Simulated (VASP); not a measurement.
# Tm3ZrO (P6/mmm) in VASP: a series of runs, part 2 of 2

VASP 6.6.1. Earlier steps stand in the parts before.

## 3. Relaxation of cell and atoms, PBE

This run uses another cell than the first one, of 20.84 Å³/atom.

The input, INCAR:

```
ALGO = Normal
EDIFF = 1E-7
EDIFFG = -0.04
ENCUT = 600
GGA = PE
GGA_COMPAT = F
IBRION = 2
ISIF = 3
ISMEAR = 0
LASPH = T
LCHARG = F
LMAXMIX = 6
LREAL = F
LWAVE = F
NELM = 200
NELMIN = 4
NSW = 90
PREC = Accurate
SIGMA = 0.1
```

The input, KPOINTS:

```
k-points
0
Gamma
  6 6 4
```

The input, POSCAR:

```
Tm3ZrO
1.0
    5.0416374000      0.0000000000      0.0000000000
   -2.5208187000      4.3661860700      0.0000000000
    0.0000000000      0.0000000000      4.7342292200
Tm Zr O
3 1 1
Direct
    0.5000000000      0.0000000000      0.5000000000
    0.0000000000      0.5000000000      0.5000000000
    0.5000000000      0.5000000000      0.5000000000
    0.0000000000      0.0000000000      0.5000000000
    0.0000000000      0.0000000000      0.0000000000
```

Potentials or basis: VASP PAW PBE potentials, release 64 (Tm_3, Zr_sv, O), 4f in core.

The run is started by

```bash
cat potpaw_PBE.64/Tm_3/POTCAR potpaw_PBE.64/Zr_sv/POTCAR potpaw_PBE.64/O/POTCAR > POTCAR
mpirun -np 1 vasp_std > vasp.out
```

OUTCAR:

```text
EDIFF = 1E-7
   EDIFFG = -0.04
   ENCUT = 600
   GGA = PE
   IBRION = 2
   ISIF = 3
   ISMEAR = 0
   LASPH = T
   LREAL = F
   NELM = 200
   NELMIN = 4
   NSW = 90
   PREC = Accurate

 ion  position               nearest neighbor table
   1  0.500  0.000  0.500-   4 2.52   4 2.52   2 2.52   3 2.52   3 2.52   2 2.52
   2  0.000  0.500  0.500-   3 2.52   3 2.52   4 2.52   4 2.52   1 2.52   1 2.52
   3  0.500  0.500  0.500-   2 2.52   2 2.52   4 2.52   1 2.52   1 2.52   4 2.52
   4  0.000  0.000  0.500-   5 2.37   5 2.37   1 2.52   1 2.52   3 2.52   2 2.52   2 2.52   3 2.52

   5  0.000  0.000  0.000-   4 2.37   4 2.37

  LATTYP: Found a hexagonal cell.
 ALAT       =     5.0416374000
 C/A-ratio  =     0.9390261227

  Lattice vectors:

 A1 = (   5.0416374000,   0.0000000000,   0.0000000000)
 A2 = (  -2.5208187000,   4.3661860700,   0.0000000000)
 A3 = (   0.0000000000,   0.0000000000,   4.7342292200)

Analysis of symmetry for initial positions (statically):
=====================================================================
 Subroutine PRICEL returns:
 Original cell was already a primitive cell.

 Routine SETGRP: Setting up the symmetry group for a
 hexagonal supercell.

 Subroutine GETGRP returns: Found 24 space group operations
 (whereof 24 operations were pure point group operations)
 out of a pool of 24 trial point group operations.

The static configuration has the point symmetry D_6h.

Analysis of symmetry for dynamics (positions and initial velocities):
=====================================================================
 Subroutine PRICEL returns:
 Original cell was already a primitive cell.

 Routine SETGRP: Setting up the symmetry group for a
 hexagonal supercell.

 Subroutine GETGRP returns: Found 24 space group operations
 (whereof 24 operations were pure point group operations)
 out of a pool of 24 trial point group operations.

The dynamic configuration has the point symmetry D_6h.

 Subroutine INISYM returns: Found 24 space group operations
 (whereof 24 operations are pure point group operations),
 and found     1 'primitive' translations

[... 99 lines left out ...]
   NSW    =     90    number of steps for IOM
   IBRION =      2    ionic relax: 0-MD 1-quasi-New 2-CG
   NFREE  =      1    steps in history (QN), initial steepest desc. (CG)
   ISIF   =      3    stress and relaxation
   ISYM   =      2    0-nonsym 1-usesym 2-fastsym
   POTIM  = 0.5000    time-step for ionic-motion
   TEBEG  =    0.0;   TEEND  =   0.0 temperature during run
   PSTRESS=    0.0 pullay stress
   NELECT =      45.0000    total number of electrons
   NUPDOWN=      -1.0000    fix difference up-down
   EMIN   =  10.00;   EMAX   =-10.00  energy-range for DOS
   EFERMI =   0.00;   METHOD = LEGACY
   ISMEAR =     0;   SIGMA  =   0.10  broadening in eV -4-tet -1-fermi 0-gaus
   EFERMI_NEDOS =   21; number of points for ismear=-14 and -15
   IALGO  =     38    algorithm
   IMIX   =      4    mixing-type and parameters
     AMIX     =   0.40;   BMIX     =  1.00
     AMIX_MAG =   1.60;   BMIX_MAG =  1.00
  volume/ion in A,a.u.               =      20.84       140.65
  Fermi-wavevector in a.u.,A,eV,Ry     =   1.237384  2.338317 20.832153  1.531120
  Thomas-Fermi vector in A             =   2.371954
   LORBIT       =      0    0 simple, 1 ext, 2 COOP (PROOUT), +10 PAW based schemes
   GGA     = PE    functional components
   LHFCALC =     F    Hartree Fock is set to
   AEXX    =    0.0000 exact exchange contribution
   IVDW    =     0    specifies the selected vdW correction
   LEPSILON=     F    determine dielectric tensor
   LRPA    =     F    only Hartree local field effects (RPA)
 conjugate gradient relaxation of ions
 non-spin polarized calculation
 Gauss-broadening in eV      SIGMA  =   0.10
  energy-cutoff  :      600.00
  volume of cell :      104.21
 maximum number of plane-waves:      3510
   NGX = 21   NGY = 21   NGZ = 19

--------------------------------------- Ionic step        1  -------------------------------------------

 number of electron      45.0000004 magnetization

 Free energy of the ion-electron system (eV)
  ---------------------------------------------------
  ext. energy  EPLUGINS =         0.00000000
  ---------------------------------------------------
  free energy    TOTEN  =       -15.37630887 eV

  energy without entropy =      -15.35343018  energy(sigma->0) =      -15.36486952

 E-fermi :   4.2086     XC(G=0): -10.2010

 val. band max:        4.1965429783   @ k =   0.3333   0.3333   0.5000
 cond. band min:       4.2304601266   @ k =   0.3333   0.3333   0.2500
 fundamental gap:      0.0339171483
 Fermi energy:         4.2085750748

 k-point     1 :       0.0000    0.0000    0.0000
  band No.  band energies     occupation
      1     -43.6293      2.00000
      2     -24.1967      2.00000
      3     -24.1967      2.00000
      4     -23.7257      2.00000
      5     -21.8531      2.00000
      6     -20.6270      2.00000
[... 891 lines left out ...]
--------------------------------------- Ionic step        8  -------------------------------------------

 number of electron      45.0000013 magnetization

 Free energy of the ion-electron system (eV)
  ---------------------------------------------------
  ext. energy  EPLUGINS =         0.00000000
  ---------------------------------------------------
  free energy    TOTEN  =       -27.57161183 eV

  energy without entropy =      -27.53463249  energy(sigma->0) =      -27.55312216

 E-fermi :   2.9624     XC(G=0):  -9.1457

 val. band max:        2.9611859982   @ k =   0.1667   0.1667   0.2500
 cond. band min:       2.9775192058   @ k =   0.5000   0.0000   0.5000
 fundamental gap:      0.0163332076
 Fermi energy:         2.9623988128

 k-point     1 :       0.0000    0.0000    0.0000
  band No.  band energies     occupation
      1     -45.9943      2.00000
      2     -24.3167      2.00000
      3     -24.1144      2.00000
      4     -24.1144      2.00000
      5     -23.2936      2.00000
      6     -23.0891      2.00000
[... 651 lines left out ...]
  FREE ENERGIE OF THE ION-ELECTRON SYSTEM (eV)
  ---------------------------------------------------
  free  energy   TOTEN  =       -27.5716118336 eV

  energy  without entropy=      -27.5346324928  energy(sigma->0) =      -27.55312216

 reached required accuracy - stopping structural energy minimisation
```

Run time: 10 min. Hardware: 1 thread of Intel Xeon Platinum 8175M at 2.50GHz (Skylake/Cascade Lake), shared host; peak memory 0.3 GiB.

Results:

- Free energy: -27.5716 eV
- Relaxed volume: 30.11 Å³/atom
- Relaxed cell: a = 6.649 Å, b = 6.649 Å, c = 3.933 Å, α = 90.00°, β = 90.00°, γ = 120.00°
- Space group after relaxing (to 0.1 Å): P6/mmm (No. 191)
- Energy gained by relaxing: 2439.1 meV/atom
- Ionic steps: 8
- Pressure after relaxing: 0.1 GPa
- Band gap on the k mesh: zero (an odd number of electrons rules out a gap without spin polarisation)

The path:
```
step  energy change (eV)  largest force (eV/Å)  pressure (GPa)  volume (Å³)
   1              0.0000                0.0000           38.22       104.21
   2            -11.0632                0.0000           -8.58       186.20
   3            -11.2588                0.0000           -4.76       165.08
   4            -11.3392                0.0000           -6.08       170.82
   5            -11.6748                0.0000            4.65       147.83
   6            -12.1533                0.0000           -1.74       156.78
   7            -12.1539                0.0000           -1.60       156.50
   8            -12.1953                0.0000            0.08       150.57
```

Final structure:
```cif
data_structure
_symmetry_space_group_name_H-M 'P 1'
_symmetry_Int_Tables_number 1
_cell_length_a 6.6489
_cell_length_b 6.6489
_cell_length_c 3.9330
_cell_angle_alpha 90.000
_cell_angle_beta 90.000
_cell_angle_gamma 120.000
_cell_volume 150.57
loop_
_atom_site_label
_atom_site_type_symbol
_atom_site_fract_x
_atom_site_fract_y
_atom_site_fract_z
_atom_site_occupancy
Tm1 Tm 0.50000 0.00000 0.50000 1
Tm2 Tm 0.00000 0.50000 0.50000 1
Tm3 Tm 0.50000 0.50000 0.50000 1
Zr1 Zr 0.00000 0.00000 0.50000 1
O1 O 0.00000 0.00000 0.00000 1
```

Caveat: the volume moved by over 15 % at a fixed basis, so the end points are rough; spin-orbit coupling is left out, which moves the levels of the heavy elements; the 4f electrons are frozen in the core, so they carry no moment and show no levels; the run has no spin polarisation.

## 4. Single point, PBE, collinear spin

This run uses another cell than the first one, of 30.78 Å³/atom.

The input, INCAR:

```
PREC = Accurate
ENCUT = 600
EDIFF = 1E-6
ISMEAR = 0
SIGMA = 0.1
LREAL = False
LASPH = True
NELM = 200
ALGO = Normal
ISIF = 2
LWAVE = False
LCHARG = False
ISPIN = 2
MAGMOM = 0 0 0 1 0
LORBIT = 11
LMAXMIX = 6
GGA = PE
NBANDS = 34
GGA_COMPAT = False
```

The input, KPOINTS:

```
Automatic mesh
0
Gamma
  3 3 4
```

POSCAR, as its differences from that of step 3:

```diff
@@ -2,5 +2,5 @@
 1.0
-    5.0416374000      0.0000000000      0.0000000000
-   -2.5208187000      4.3661860700      0.0000000000
-    0.0000000000      0.0000000000      4.7342292200
+    6.7209695025      0.0000000000      0.0000000000
+   -3.3604847513      5.8205303272      0.0000000000
+    0.0000000000      0.0000000000      3.9347038274
 Tm Zr O
```

Potentials or basis: VASP PAW PBE potentials, release 64 (Tm_3, Zr_sv, O), 4f in core.

The run is started by

```bash
cat potpaw_PBE.64/Tm_3/POTCAR potpaw_PBE.64/Zr_sv/POTCAR potpaw_PBE.64/O/POTCAR > POTCAR
mpirun -np 1 vasp_std > vasp.out
```

OUTCAR:

```text
PREC = Accurate
   ENCUT = 600
   EDIFF = 1E-6
   ISMEAR = 0
   LREAL = False
   LASPH = True
   NELM = 200
   ISIF = 2
   ISPIN = 2
   LORBIT = 11
   GGA = PE

 ion  position               nearest neighbor table
   1  0.500  0.000  0.500-   2 3.36   2 3.36   4 3.36   4 3.36   3 3.36   3 3.36
   2  0.000  0.500  0.500-   1 3.36   1 3.36   3 3.36   3 3.36   4 3.36   4 3.36
   3  0.500  0.500  0.500-   4 3.36   4 3.36   2 3.36   2 3.36   1 3.36   1 3.36
   4  0.000  0.000  0.500-   5 1.97   5 1.97   3 3.36   3 3.36   1 3.36   1 3.36   2 3.36   2 3.36

   5  0.000  0.000  0.000-   4 1.97   4 1.97

  LATTYP: Found a hexagonal cell.
 ALAT       =     6.7209695025
 C/A-ratio  =     0.5854369412

  Lattice vectors:

 A1 = (   6.7209695025,   0.0000000000,   0.0000000000)
 A2 = (  -3.3604847513,   5.8205303272,   0.0000000000)
 A3 = (   0.0000000000,   0.0000000000,   3.9347038274)

Analysis of symmetry for initial positions (statically):
=====================================================================
 Subroutine PRICEL returns:
 Original cell was already a primitive cell.

 Routine SETGRP: Setting up the symmetry group for a
 hexagonal supercell.

 Subroutine GETGRP returns: Found 24 space group operations
 (whereof 24 operations were pure point group operations)
 out of a pool of 24 trial point group operations.

The static configuration has the point symmetry D_6h.

Analysis of symmetry for dynamics (positions and initial velocities):
=====================================================================
 Subroutine PRICEL returns:
 Original cell was already a primitive cell.

 Routine SETGRP: Setting up the symmetry group for a
 hexagonal supercell.

 Subroutine GETGRP returns: Found 24 space group operations
 (whereof 24 operations were pure point group operations)
 out of a pool of 24 trial point group operations.

The dynamic configuration has the point symmetry D_6h.

[... 153 lines left out ...]
 E-fermi :   2.9064     XC(G=0):  -9.0616

 val. band max:        2.8957896348   @ k =   0.3333   0.3333   0.2500
 cond. band min:       2.9147137626   @ k =   0.3333   0.0000   0.5000
 fundamental gap:      0.0189241278
 Fermi energy:         2.9063872568

 spin component 1

 k-point     1 :       0.0000    0.0000    0.0000
  band No.  band energies     occupation
      1     -46.1138      1.00000
      2     -24.4285      1.00000
      3     -24.2172      1.00000
      4     -24.2172      1.00000
      5     -23.4040      1.00000
      6     -23.2515      1.00000
[... 322 lines left out ...]
     33       6.6731      0.00000
     34       6.8038      0.00000
 Fermi energy:         2.9063872568

 spin component 2

 k-point     1 :       0.0000    0.0000    0.0000
  band No.  band energies     occupation
      1     -46.1142      1.00000
      2     -24.4286      1.00000
      3     -24.2177      1.00000
      4     -24.2177      1.00000
      5     -23.4038      1.00000
      6     -23.2513      1.00000
[... 322 lines left out ...]
     33       6.6733      0.00000
     34       6.8038      0.00000

------------------------ aborting loop because EDIFF is reached ----------------------------------------

  FORCE on cell =-STRESS in cart. coord.  units (eV):
  Direction    XX          YY          ZZ          XY          YZ          ZX
  --------------------------------------------------------------------------------------
  -------------------------------------------------------------------------------------
  Total       -0.2577265     -0.2577265      0.2658333      0.0000000      0.0000000      0.0000000
  in kB       -2.6826450     -2.6826450      2.7670274      0.0000000      0.0000000      0.0000000
  external PRESSURE =      -0.8660875 kB  Pullay stress =       0.0000000 kB

 VOLUME and BASIS-vectors are now :
 -----------------------------------------------------------------------------
  energy-cutoff  :      600.00
  volume of cell :      153.92
      direct lattice vectors                 reciprocal lattice vectors
     6.720969503  0.000000000  0.000000000     0.148788058  0.085902825  0.000000000
    -3.360484751  5.820530327  0.000000000     0.000000000  0.171805651  0.000000000
     0.000000000  0.000000000  3.934703827     0.000000000  0.000000000  0.254148735

 POSITION                                       TOTAL-FORCE (eV/Angst)
 -----------------------------------------------------------------------------------
      3.36048      0.00000      1.96735         0.000000      0.000000      0.000000
     -1.68024      2.91027      1.96735        -0.000000      0.000000      0.000000
      1.68024      2.91027      1.96735        -0.000000      0.000000      0.000000
      0.00000      0.00000      1.96735        -0.000000      0.000000      0.000000
      0.00000      0.00000      0.00000        -0.000000      0.000000      0.000000
 -----------------------------------------------------------------------------------
    total drift:                               -0.000000     -0.000000      0.000000

  FREE ENERGIE OF THE ION-ELECTRON SYSTEM (eV)
  ---------------------------------------------------
  free  energy   TOTEN  =       -27.7793855994 eV

  energy  without entropy=      -27.7221992826  energy(sigma->0) =      -27.75079244

 total charge

# of ion       s       p       d       tot
------------------------------------------
    1        0.551   6.432   0.953   7.935
    2        0.551   6.432   0.953   7.935
    3        0.551   6.432   0.953   7.935
    4        2.248   5.996   1.637   9.881
    5        1.590   3.440   0.000   5.029
--------------------------------------------------
tot          5.491  28.730   4.496  38.716

 magnetization (x)

# of ion       s       p       d       tot
------------------------------------------
    1        0.000   0.000   0.000   0.000
    2        0.000   0.000   0.000   0.000
    3        0.000   0.000   0.000   0.000
    4       -0.000   0.000  -0.000  -0.000
    5        0.000   0.000   0.000   0.000
--------------------------------------------------
tot          0.000   0.000   0.001   0.001
```

OSZICAR:

```text
N       E                     dE             d eps       ncg     rms          rms(c)
DAV:   1     0.478001679674E+03    0.47800E+03   -0.19633E+04  1224   0.137E+03
DAV:   2     0.496986955767E+02   -0.42830E+03   -0.41079E+03  1576   0.479E+02
DAV:   3    -0.223292537811E+02   -0.72028E+02   -0.66581E+02  2366   0.125E+02
[... 10 lines left out ...]
DAV:  14    -0.277793661676E+02    0.23023E-02   -0.91002E-03  1288   0.256E-01    0.107E-01
DAV:  15    -0.277796326359E+02   -0.26647E-03   -0.19039E-03  1352   0.141E-01    0.103E-01
DAV:  16    -0.277794561074E+02    0.17653E-03   -0.17510E-03  1352   0.115E-01    0.572E-02
DAV:  17    -0.277793885418E+02    0.67566E-04   -0.16850E-04  1630   0.522E-02    0.147E-02
DAV:  18    -0.277793860444E+02    0.24974E-05   -0.98653E-06  1528   0.115E-02    0.571E-03
DAV:  19    -0.277793855994E+02    0.44496E-06   -0.35493E-06  1096   0.754E-03
   1 F= -.27779386E+02 E0= -.27750792E+02  d E =-.571863E-01  mag=    -0.0013
```

It took 3 min on 1 thread of Intel Xeon Platinum 8175M at 2.50GHz (Skylake/Cascade Lake), shared host; peak memory 0.42 GiB.

Results:

```yaml
Free_energy: -27.7794 eV
Pressure: -0.1 GPa
Net_moment: 0.00 μB per cell
Valence_electrons_inside_the_program's_atomic_spheres: Tm 7.93; Zr 9.88; O 5.03
```

Stress tensor (GPa, compression positive):
```
-0.27  0.00  0.00
 0.00 -0.27  0.00
 0.00  0.00  0.28
```

Levels at points of the mesh, in eV from the Fermi level:
Spin up:
```tsv
k point	band 19	band 20	band 21	band 22	band 23	band 24	band 25	band 26
(0.00, 0.00, 0.00)	-2.15	-2.15	-1.72	-0.35	0.43	0.43	0.70	0.76
(0.00, 0.00, 0.50)	-1.49	-1.49	-1.25	-1.13	-0.55	0.46	0.46	1.82
```
Spin down:
```tsv
k point	band 18	band 19	band 20	band 21	band 22	band 23	band 24	band 25	band 26	band 27
(0.00, 0.00, 0.00)	-2.68	-2.15	-2.15	-1.72	-0.35	0.43	0.43	0.70	0.76	0.76
(0.00, 0.00, 0.50)	-3.57	-1.49	-1.49	-1.25	-1.13	-0.55	0.46	0.46	1.82	1.82
```

Caveat: the k points lie up to 0.40 Å⁻¹ apart; the magnetic or orbital state may not be the lowest; the moments typed at the start vanished in this run; spin-orbit coupling is left out, which moves the levels of the heavy elements; the 4f electrons are frozen in the core, so they carry no moment and show no levels.

## 5. Overview

```csv
task,spin,cell,k mesh,gap on the mesh (eV),pressure (GPa)
single point,off,"a = 6.706, b = 6.706, c = 3.936 Å, angles 90.0, 90.0, 120.0°, 5 atoms",6 × 6 × 10,none,0.2
relaxation of cell and atoms,off,"relaxed from a = 5.042, b = 5.042, c = 4.734 Å, angles 90.0, 90.0, 120.0°, 5 atoms",6 × 6 × 4,none,0.1
single point,collinear,"a = 6.721, b = 6.721, c = 3.935 Å, angles 90.0, 90.0, 120.0°, 5 atoms",3 × 3 × 4,none,-0.1
```

Alike in all rows: level PBE; potentials or basis VASP PAW PBE potentials, release 64 (Tm_3, Zr_sv, O), 4f in core; cutoff (eV) 600; smearing gaussian 0.1 eV.

Caveats: some runs use coarse meshes; spin-orbit coupling is left out, which moves the levels of the heavy elements; the 4f electrons are frozen in the core, so they carry no moment and show no levels; the volume moved by over 15 % at a fixed basis, so the end points are rough (at least some runs); the magnetic or orbital state may not be the lowest (at least some runs); the moments typed at the start vanished in this run (at least some runs).

Absolute energies hang on the potentials; compare differences alone.
